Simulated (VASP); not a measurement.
# CaO (Fm-3m) in VASP: notebook

CaO is run at these levels: r2SCAN; tasks: single point.

All numbers are computed with VASP 6.6.1; they aren't measurements. Logs are shortened: lines on timing, memory, paths and dates and some standing lists are left out, and cuts for length are marked.

### Step 1. The cell of the first run

It takes space group Fm-3m (No. 225, cubic). Conventional cell: a = 4.830 Å, b = 4.830 Å, c = 4.830 Å, α = 90.00°, β = 90.00°, γ = 90.00°. Ca (site symmetry m-3m) has 6 O at 2.42 Å within 3.2 Å. Within 3.2 Å of O (site symmetry m-3m) lie 6 Ca at 2.42 Å.

### Step 2. Single point, r2SCAN

Contents of POSCAR:

```
CaO
1.0
    0.0000000000      2.4150559802      2.4150559802
    2.4150559802      0.0000000000      2.4150559802
    2.4150559802      2.4150559802      0.0000000000
Ca O
1 1
Direct
    0.0000000000      0.0000000000      0.0000000000
    0.5000000000      0.5000000000      0.5000000000
```

Contents of INCAR.step1:

```
SYSTEM = CaO
ALGO = Normal
EDIFF = 1E-5
ENCUT = 660
GGA = PE
GGA_COMPAT = .False.
ISMEAR = 0
LASPH = .True.
LCHARG = .False.
LREAL = .False.
LWAVE = .True.
NBANDS = 15
NELM = 120
PREC = Accurate
SIGMA = 0.02
```

Contents of INCAR.step2:

```
SYSTEM = CaO
ALGO = Normal
EDIFF = 1E-6
ENCUT = 660
GGA_COMPAT = .False.
ISIF = 2
ISMEAR = 0
ISTART = 1
LASPH = .True.
LCHARG = .False.
LMIXTAU = .True.
LREAL = .False.
LWAVE = .False.
METAGGA = R2SCAN
NBANDS = 15
NELM = 120
PREC = Accurate
SIGMA = 0.02
```

Contents of KPOINTS:

```
k-points
0
Gamma
  8 8 8
  0 0 0
```

Potentials or basis: VASP PAW PBE potentials, release 64 (Ca_sv, O).

On the command line:

```
$ cat potpaw_PBE.64/Ca_sv/POTCAR potpaw_PBE.64/O/POTCAR > POTCAR
$ cp INCAR.step1 INCAR
$ mpirun -np 1 vasp_std > vasp.out
$ cp INCAR.step2 INCAR
$ mpirun -np 1 vasp_std > vasp.out
```

OUTCAR:

```text
SYSTEM = CaO
   EDIFF = 1E-6
   ENCUT = 660
   ISIF = 2
   ISMEAR = 0
   ISTART = 1
   LASPH = .True.
   LREAL = .False.
   METAGGA = R2SCAN
   NELM = 120
   PREC = Accurate

 ion  position               nearest neighbor table
   1  0.000  0.000  0.000-   2 2.42   2 2.42   2 2.42   2 2.42   2 2.42   2 2.42
   2  0.500  0.500  0.500-   1 2.42   1 2.42   1 2.42   1 2.42   1 2.42   1 2.42

  LATTYP: Found a face centered cubic cell.
 ALAT       =     4.8301119604

  Lattice vectors:

 A1 = (   0.0000000000,   2.4150559802,   2.4150559802)
 A2 = (   2.4150559802,   0.0000000000,   2.4150559802)
 A3 = (   2.4150559802,   2.4150559802,   0.0000000000)

Analysis of symmetry for initial positions (statically):
=====================================================================
 Subroutine PRICEL returns:
 Original cell was already a primitive cell.

 Routine SETGRP: Setting up the symmetry group for a
 face centered cubic supercell.

 Subroutine GETGRP returns: Found 48 space group operations
 (whereof 48 operations were pure point group operations)
 out of a pool of 48 trial point group operations.

The static configuration has the point symmetry O_h .

Analysis of symmetry for dynamics (positions and initial velocities):
=====================================================================
 Subroutine PRICEL returns:
 Original cell was already a primitive cell.

 Routine SETGRP: Setting up the symmetry group for a
 face centered cubic supercell.

 Subroutine GETGRP returns: Found 48 space group operations
 (whereof 48 operations were pure point group operations)
 out of a pool of 48 trial point group operations.

The dynamic configuration has the point symmetry O_h .

 Subroutine INISYM returns: Found 48 space group operations
 (whereof 48 operations are pure point group operations),
 and found     1 'primitive' translations

----------------------------------------------------------------------------------------

                                     Primitive cell

  volume of cell :      28.1716

  direct lattice vectors                    reciprocal lattice vectors
     0.000000000  2.415055980  2.415055980    -0.207034538  0.207034538  0.207034538
     2.415055980  0.000000000  2.415055980     0.207034538 -0.207034538  0.207034538
     2.415055980  2.415055980  0.000000000     0.207034538  0.207034538 -0.207034538

  length of vectors
     3.415404921  3.415404921  3.415404921     0.358594339  0.358594339  0.358594339

  position of ions in fractional coordinates (direct lattice)
[... 90 lines left out ...]
   NELECT =      16.0000    total number of electrons
   NUPDOWN=      -1.0000    fix difference up-down
   EMIN   =  10.00;   EMAX   =-10.00  energy-range for DOS
   EFERMI =   0.00;   METHOD = LEGACY
   ISMEAR =     0;   SIGMA  =   0.02  broadening in eV -4-tet -1-fermi 0-gaus
   EFERMI_NEDOS =   21; number of points for ismear=-14 and -15
   IALGO  =     38    algorithm
   IMIX   =      4    mixing-type and parameters
     AMIX     =   0.40;   BMIX     =  1.00
     AMIX_MAG =   1.60;   BMIX_MAG =  1.00
  volume/ion in A,a.u.               =      14.09        95.06
  Fermi-wavevector in a.u.,A,eV,Ry     =   1.355744  2.561984 25.008069  1.838041
  Thomas-Fermi vector in A             =   2.482806
   LORBIT       =      0    0 simple, 1 ext, 2 COOP (PROOUT), +10 PAW based schemes
   METAGGA = R2SCAN    functional components
   LHFCALC =     F    Hartree Fock is set to
   AEXX    =    0.0000 exact exchange contribution
   IVDW    =     0    specifies the selected vdW correction
   LEPSILON=     F    determine dielectric tensor
   LRPA    =     F    only Hartree local field effects (RPA)
 non-spin polarized calculation
 Gauss-broadening in eV      SIGMA  =   0.02
  energy-cutoff  :      660.00
  volume of cell :       28.17
 maximum number of plane-waves:      1106
 NGX is ok and might be reduce to    30

 number of electron      15.9999999 magnetization

 Free energy of the ion-electron system (eV)
  ---------------------------------------------------
  ext. energy  EPLUGINS =         0.00000000
  ---------------------------------------------------
  free energy    TOTEN  =       -19.45816429 eV

  energy without entropy =      -19.45816429  energy(sigma->0) =      -19.45816429

 E-fermi :   2.1126     XC(G=0): -10.9960

 val. band max:        1.9305849888   @ k =   0.0000   0.0000   0.0000
 cond. band min:       6.1245703445   @ k =   0.5000   0.5000   0.0000
 fundamental gap:      4.1939853557
 Fermi energy:         2.1126128228

 k-point     1 :       0.0000    0.0000    0.0000
  band No.  band energies     occupation
      1     -37.1872      2.00000
      2     -17.0893      2.00000
      3     -17.0893      2.00000
      4     -17.0893      2.00000
      5     -14.5144      2.00000
      6       1.9306      2.00000
      7       1.9306      2.00000
      8       1.9306      2.00000
      9       7.2358      0.00000
     10       8.7480      0.00000
     11       8.7480      0.00000
     12       8.7480      0.00000
     13      10.3178      0.00000
     14      10.3178      0.00000
[... 401 lines left out ...]
      2     -17.9893      2.00000
      3     -17.3126      2.00000
      4     -17.2070      2.00000
      5     -13.5873      2.00000
      6      -0.0712      2.00000
      7       0.8269      2.00000
      8       0.8996      2.00000
      9       9.2524      0.00000
     10       9.3400      0.00000
     11      11.2957      0.00000
     12      11.4888      0.00000
     13      12.7870      0.00000
     14      14.5167      0.00000
     15      16.6070      0.00000

 [... further k-points ...]

------------------------ aborting loop because EDIFF is reached ----------------------------------------

  FORCE on cell =-STRESS in cart. coord.  units (eV):
  Direction    XX          YY          ZZ          XY          YZ          ZX
  --------------------------------------------------------------------------------------
  -------------------------------------------------------------------------------------
  Total       -0.2889134     -0.2889134     -0.2889134      0.0000000     -0.0000000     -0.0000000
  in kB      -16.4310991    -16.4310991    -16.4310991      0.0000000     -0.0000000     -0.0000000
  external PRESSURE =     -16.4310991 kB  Pullay stress =       0.0000000 kB

 VOLUME and BASIS-vectors are now :
 -----------------------------------------------------------------------------
  energy-cutoff  :      660.00
  volume of cell :       28.17
      direct lattice vectors                 reciprocal lattice vectors
     0.000000000  2.415055980  2.415055980    -0.207034538  0.207034538  0.207034538
     2.415055980  0.000000000  2.415055980     0.207034538 -0.207034538  0.207034538
     2.415055980  2.415055980  0.000000000     0.207034538  0.207034538 -0.207034538

 POSITION                                       TOTAL-FORCE (eV/Angst)
 -----------------------------------------------------------------------------------
      0.00000      0.00000      0.00000         0.000000      0.000000      0.000000
      2.41506      2.41506      2.41506        -0.000000     -0.000000     -0.000000
 -----------------------------------------------------------------------------------
    total drift:                                0.000000      0.000000      0.000000

  FREE ENERGIE OF THE ION-ELECTRON SYSTEM (eV)
  ---------------------------------------------------
  free  energy   TOTEN  =       -19.4581642897 eV

  energy  without entropy=      -19.4581642897  energy(sigma->0) =      -19.45816429
```

OUTCAR.step1:

```text
SYSTEM = CaO
   EDIFF = 1E-5
   ENCUT = 660
   GGA = PE
   ISMEAR = 0
   LASPH = .True.
   LREAL = .False.
[... 653 lines left out ...]
      0.00000      0.00000      0.00000        -0.000000     -0.000000      0.000000
      2.41506      2.41506      2.41506         0.000000      0.000000     -0.000000
 -----------------------------------------------------------------------------------
    total drift:                                0.000000      0.000000      0.000000

  FREE ENERGIE OF THE ION-ELECTRON SYSTEM (eV)
  ---------------------------------------------------
  free  energy   TOTEN  =       -12.8089221024 eV

  energy  without entropy=      -12.8089221024  energy(sigma->0) =      -12.80892210
```

OSZICAR.step1:

```text
N       E                     dE             d eps       ncg     rms          rms(c)
DAV:   1     0.147076809256E+03    0.14708E+03   -0.96535E+03   870   0.131E+03
DAV:   2    -0.789051214737E+01   -0.15497E+03   -0.14361E+03  1067   0.324E+02
DAV:   3    -0.143144818599E+02   -0.64240E+01   -0.63758E+01  1039   0.680E+01
DAV:   4    -0.145159876815E+02   -0.20151E+00   -0.20134E+00  1279   0.104E+01
DAV:   5    -0.145181025192E+02   -0.21148E-02   -0.21148E-02   975   0.955E-01    0.855E+00
DAV:   6    -0.128895620725E+02    0.16285E+01   -0.51481E+00   955   0.220E+01    0.363E+00
DAV:   7    -0.128130566068E+02    0.76505E-01   -0.41201E-01   954   0.669E+00    0.181E+00
DAV:   8    -0.128097988458E+02    0.32578E-02   -0.78176E-02  1108   0.304E+00    0.429E-01
DAV:   9    -0.128082602441E+02    0.15386E-02   -0.46373E-03   884   0.575E-01    0.112E-01
DAV:  10    -0.128089453161E+02   -0.68507E-03   -0.75690E-04  1031   0.247E-01    0.439E-02
DAV:  11    -0.128089215302E+02    0.23786E-04   -0.48470E-05  1067   0.835E-02    0.665E-03
DAV:  12    -0.128089221024E+02   -0.57221E-06   -0.76497E-06   789   0.248E-02
   1 F= -.12808922E+02 E0= -.12808922E+02  d E =-.107838E-11
```

Wall time 74 s (1 thread of Intel Xeon Platinum 8259CL at 2.50GHz (Skylake/Cascade Lake), shared host); peak memory 0.18 GiB.

What came out:

```yaml
Free_energy: -19.4582 eV
Pressure: -1.6 GPa
Band_gap_on_the_k_mesh: 4.19 eV (least direct gap 4.57 eV)
```

Levels at points of the mesh, in eV from the valence-band top:
```tsv
k point	band 4	band 5	band 6	band 7	band 8	band 9	band 10	band 11	band 12	band 13
(0.00, 0.00, 0.00)	-19.02	-16.45	0.00	0.00	0.00	5.31	6.82	6.82	6.82	8.39
(0.50, 0.00, 0.00)	-19.07	-15.23	-2.57	-1.17	-1.17	7.63	8.97	8.97	9.10	11.07
(0.50, 0.50, 0.00)	-19.24	-16.22	-1.30	-0.38	-0.38	4.19	8.65	9.55	10.13	10.13
```

Caveat: the PAW data sets were made with another functional, which shifts forces and pressure a little. r2SCAN opens gaps a little over a GGA but as a rule still falls short of measured ones.

### Step 3. Single point, r2SCAN

POSCAR is that of step 2.

Contents of INCAR.step1:

```
ALGO = Normal
EDIFF = 1E-5
ENCUT = 660
GGA = PE
GGA_COMPAT = False
ISMEAR = 0
LASPH = True
LCHARG = False
LREAL = False
LWAVE = True
NBANDS = 15
NELM = 120
PREC = Accurate
SIGMA = 0.02
```

Contents of INCAR.step2:

```
ALGO = Normal
EDIFF = 1E-6
ENCUT = 660
GGA_COMPAT = False
ISIF = 2
ISMEAR = 0
ISTART = 1
LASPH = True
LCHARG = False
LMIXTAU = True
LREAL = False
LWAVE = False
METAGGA = R2SCAN
NBANDS = 15
NELM = 120
PREC = Accurate
SIGMA = 0.02
```

Contents of KPOINTS:

```
k-points
0
Gamma
  8 8 8
```

Potentials or basis: VASP PAW PBE potentials, release 64 (Ca_sv, O).

On the command line:

```
$ cat potpaw_PBE.64/Ca_sv/POTCAR potpaw_PBE.64/O/POTCAR > POTCAR
$ cp INCAR.step1 INCAR
$ mpirun -np 1 vasp_std > vasp.out
$ cp INCAR.step2 INCAR
$ mpirun -np 1 vasp_std > vasp.out
```

OUTCAR:

```text
EDIFF = 1E-6
   ENCUT = 660
   ISIF = 2
   ISMEAR = 0
   ISTART = 1
   LASPH = True
   LREAL = False
   METAGGA = R2SCAN
   NELM = 120
   PREC = Accurate

 ion  position               nearest neighbor table
   1  0.000  0.000  0.000-   2 2.42   2 2.42   2 2.42   2 2.42   2 2.42   2 2.42
   2  0.500  0.500  0.500-   1 2.42   1 2.42   1 2.42   1 2.42   1 2.42   1 2.42

  LATTYP: Found a face centered cubic cell.
 ALAT       =     4.8301119604

  Lattice vectors:

 A1 = (   0.0000000000,   2.4150559802,   2.4150559802)
 A2 = (   2.4150559802,   0.0000000000,   2.4150559802)
 A3 = (   2.4150559802,   2.4150559802,   0.0000000000)

Analysis of symmetry for initial positions (statically):
=====================================================================
 Subroutine PRICEL returns:
 Original cell was already a primitive cell.

 Routine SETGRP: Setting up the symmetry group for a
 face centered cubic supercell.

 Subroutine GETGRP returns: Found 48 space group operations
 (whereof 48 operations were pure point group operations)
 out of a pool of 48 trial point group operations.

The static configuration has the point symmetry O_h .

[... 175 lines left out ...]
      6       1.9306      2.00000
      7       1.9306      2.00000
      8       1.9306      2.00000
      9       7.2358      0.00000
     10       8.7480      0.00000
     11       8.7480      0.00000
     12       8.7480      0.00000
     13      10.3178      0.00000
     14      10.3178      0.00000
[... 401 lines left out ...]
      2     -17.9893      2.00000
      3     -17.3126      2.00000
      4     -17.2070      2.00000
      5     -13.5873      2.00000
      6      -0.0712      2.00000
      7       0.8269      2.00000
      8       0.8996      2.00000
      9       9.2524      0.00000
     10       9.3400      0.00000
     11      11.2957      0.00000
     12      11.4888      0.00000
     13      12.7870      0.00000
     14      14.5167      0.00000
     15      16.6070      0.00000

 [... further k-points ...]

------------------------ aborting loop because EDIFF is reached ----------------------------------------

  FORCE on cell =-STRESS in cart. coord.  units (eV):
  Direction    XX          YY          ZZ          XY          YZ          ZX
  --------------------------------------------------------------------------------------
  -------------------------------------------------------------------------------------
  Total       -0.2889134     -0.2889134     -0.2889134      0.0000000     -0.0000000     -0.0000000
  in kB      -16.4310991    -16.4310991    -16.4310991      0.0000000     -0.0000000     -0.0000000
  external PRESSURE =     -16.4310991 kB  Pullay stress =       0.0000000 kB

 VOLUME and BASIS-vectors are now :
 -----------------------------------------------------------------------------
  energy-cutoff  :      660.00
  volume of cell :       28.17
      direct lattice vectors                 reciprocal lattice vectors
     0.000000000  2.415055980  2.415055980    -0.207034538  0.207034538  0.207034538
     2.415055980  0.000000000  2.415055980     0.207034538 -0.207034538  0.207034538
     2.415055980  2.415055980  0.000000000     0.207034538  0.207034538 -0.207034538

 POSITION                                       TOTAL-FORCE (eV/Angst)
 -----------------------------------------------------------------------------------
      0.00000      0.00000      0.00000         0.000000      0.000000      0.000000
      2.41506      2.41506      2.41506        -0.000000     -0.000000     -0.000000
 -----------------------------------------------------------------------------------
    total drift:                                0.000000      0.000000      0.000000

  FREE ENERGIE OF THE ION-ELECTRON SYSTEM (eV)
  ---------------------------------------------------
  free  energy   TOTEN  =       -19.4581642897 eV

  energy  without entropy=      -19.4581642897  energy(sigma->0) =      -19.45816429
```

OUTCAR.step1:

```text
EDIFF = 1E-5
   ENCUT = 660
   GGA = PE
   ISMEAR = 0
   LASPH = True
[... 653 lines left out ...]
 -----------------------------------------------------------------------------------
      0.00000      0.00000      0.00000        -0.000000     -0.000000      0.000000
      2.41506      2.41506      2.41506         0.000000      0.000000     -0.000000
 -----------------------------------------------------------------------------------
    total drift:                                0.000000      0.000000      0.000000

  FREE ENERGIE OF THE ION-ELECTRON SYSTEM (eV)
  ---------------------------------------------------
  free  energy   TOTEN  =       -12.8089221024 eV

  energy  without entropy=      -12.8089221024  energy(sigma->0) =      -12.80892210
```

OSZICAR.step1:

```text
N       E                     dE             d eps       ncg     rms          rms(c)
DAV:   1     0.147076809256E+03    0.14708E+03   -0.96535E+03   870   0.131E+03
DAV:   2    -0.789051214737E+01   -0.15497E+03   -0.14361E+03  1067   0.324E+02
DAV:   3    -0.143144818599E+02   -0.64240E+01   -0.63758E+01  1039   0.680E+01
DAV:   4    -0.145159876815E+02   -0.20151E+00   -0.20134E+00  1279   0.104E+01
DAV:   5    -0.145181025192E+02   -0.21148E-02   -0.21148E-02   975   0.955E-01    0.855E+00
DAV:   6    -0.128895620725E+02    0.16285E+01   -0.51481E+00   955   0.220E+01    0.363E+00
DAV:   7    -0.128130566068E+02    0.76505E-01   -0.41201E-01   954   0.669E+00    0.181E+00
DAV:   8    -0.128097988458E+02    0.32578E-02   -0.78176E-02  1108   0.304E+00    0.429E-01
DAV:   9    -0.128082602441E+02    0.15386E-02   -0.46373E-03   884   0.575E-01    0.112E-01
DAV:  10    -0.128089453161E+02   -0.68507E-03   -0.75690E-04  1031   0.247E-01    0.439E-02
DAV:  11    -0.128089215302E+02    0.23786E-04   -0.48470E-05  1067   0.835E-02    0.665E-03
DAV:  12    -0.128089221024E+02   -0.57221E-06   -0.76497E-06   789   0.248E-02
   1 F= -.12808922E+02 E0= -.12808922E+02  d E =-.107838E-11
```

It took 74 s on 1 thread of Intel Xeon Platinum 8259CL at 2.50GHz (Skylake/Cascade Lake), shared host; peak memory 0.18 GiB.

What came out:

| Quantity | Value |
| --- | --- |
| Free energy | -19.4582 eV |
| Pressure | -1.6 GPa |
| Band gap on the k mesh | 4.19 eV (least direct gap 4.57 eV) |

Caveat: the PAW data sets were made with another functional, which shifts forces and pressure a little. A k mesh can miss the band edges.
